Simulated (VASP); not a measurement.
SnSe5:

```
Sn Se
1.0
     6.59321    0.00000    0.00000
    -3.29661    5.70989    0.00000
     0.00000    0.00000    3.84231
Sn Se
1 5
Direct
  0.00000 0.00000 0.00000
  0.65582 0.00000 0.50000
  0.66667 0.33333 0.00000
  0.34418 0.34418 0.50000
  0.00000 0.65582 0.50000
  0.33333 0.66667 0.00000
```

The cell was generated, and may not be a known phase.

| Quantity | Value |
| --- | --- |
| Program | VASP 6.6.1 |
| Task | relaxation of cell and atoms |
| Functional | PBE |
| Potentials or basis | VASP PAW PBE potentials, release 64 (Sn_d, Se) |
| Cutoff | 600 eV |
| k mesh | 6 × 6 × 10 |
| Occupations | gaussian, width 0.1 eV |
| Spin | no spin polarisation |

At the start: pressure -0.5 GPa; volume 24.11 Å³/atom.

**Question.** Where does the relaxation end?

**Answer.** Over 12 steps the energy falls by 3.1 meV/atom and the volume is 23.66 Å³/atom (-1.9 %); space group P-62m (No. 189, to 0.1 Å) before and after.

Step by step:
```
step  energy change (eV)  largest force (eV/Å)  pressure (GPa)  volume (Å³)
   1              0.0000                0.0527           -0.53       144.65
   2             -0.0075                0.0477            0.02       142.99
   3             -0.0092                0.0440            0.44       141.79
   4             -0.0145                0.0531            0.21       141.91
   5             -0.0163                0.0646           -0.09       142.05
   6             -0.0164                0.0628           -0.04       142.03
   7             -0.0170                0.0532            0.00       141.91
   8             -0.0181                0.0241            0.14       141.57
   9             -0.0182                0.0142            0.18       141.45
  10             -0.0185                0.0058           -0.01       141.93
  11             -0.0185                0.0059           -0.01       141.93
  12             -0.0186                0.0018            0.00       141.96
```

Final structure:
```yaml
crystal:
  lattice:
    - [6.46679, 0.00000, 0.00000]
    - [-3.23339, 5.60040, 0.00000]
    - [0.00000, 0.00000, 3.91964]
  atoms:
    - { symbol: Sn, position: [0.00000, 0.00000, 0.00000] }
    - { symbol: Se, position: [0.65018, 0.00000, 0.50000] }
    - { symbol: Se, position: [0.66667, 0.33333, 0.00000] }
    - { symbol: Se, position: [0.34982, 0.34982, 0.50000] }
    - { symbol: Se, position: [0.00000, 0.65018, 0.50000] }
    - { symbol: Se, position: [0.33333, 0.66667, 0.00000] }
```

The PBE cell relaxation behind this (6 atoms in its input) took 21 min on one MPI rank of virtual AMD Turin. Launch command: `mpirun -np 1 vasp_std > vasp.out`. The host was shared with other jobs, which can slow a run.
